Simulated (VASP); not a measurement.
A run of VASP 6.6.1 is set up as follows.

Contents of INCAR:

```
SYSTEM = BePt3
PREC = Accurate ; ENCUT = 520
EDIFF = 1E-6 ; ISMEAR = 0
SIGMA = 0.1 ; LREAL = .False.
LASPH = .True. ; NELM = 100
ALGO = Fast ; ISIF = 2
LWAVE = .False. ; LCHARG = .False.
GGA = PE ; NBANDS = 42
```

File KPOINTS:

```
Automatic mesh
0
Gamma
  6 6 4
  0 0 0
```

POSCAR

```
BePt3
1.0
    0.0000000000      3.8390260282      0.0000000000
    0.0000000000      0.0000000000      3.8390260282
    7.6780520563      0.0000000000      0.0000000000
Be Pt
2 6
Direct
    1.0000000000      1.0000000000      0.0000000000
    1.0000000000      1.0000000000      0.5000000000
    0.5000000000      0.5000000000      0.5000000000
    0.5000000000      0.5000000000      1.0000000000
    0.0000000000      0.5000000000      0.2500000000
    0.0000000000      0.5000000000      0.7500000000
    0.5000000000      0.0000000000      0.2500000000
    0.5000000000      0.0000000000      0.7500000000
```

Potentials or basis: VASP PAW PBE potentials, release 64 (Be, Pt).

Command:

```sh
$ cat potpaw_PBE.64/Be/POTCAR potpaw_PBE.64/Pt/POTCAR > POTCAR
$ mpirun -np 1 vasp_std > vasp.out
```

Task: Predict the pressure.

Result: -0.4 GPa.

Task: What does it give for the band gap on the k mesh?

Result: Zero (bands 32 and 33 overlap by 1.05 eV).

Caveat: spin-orbit coupling is left out, which moves the levels of the heavy elements.

The PBE single point behind this (8 atoms in its input) took 3.3 min on one MPI rank of Intel Xeon 8259CL. The host was shared, so the time is rough.
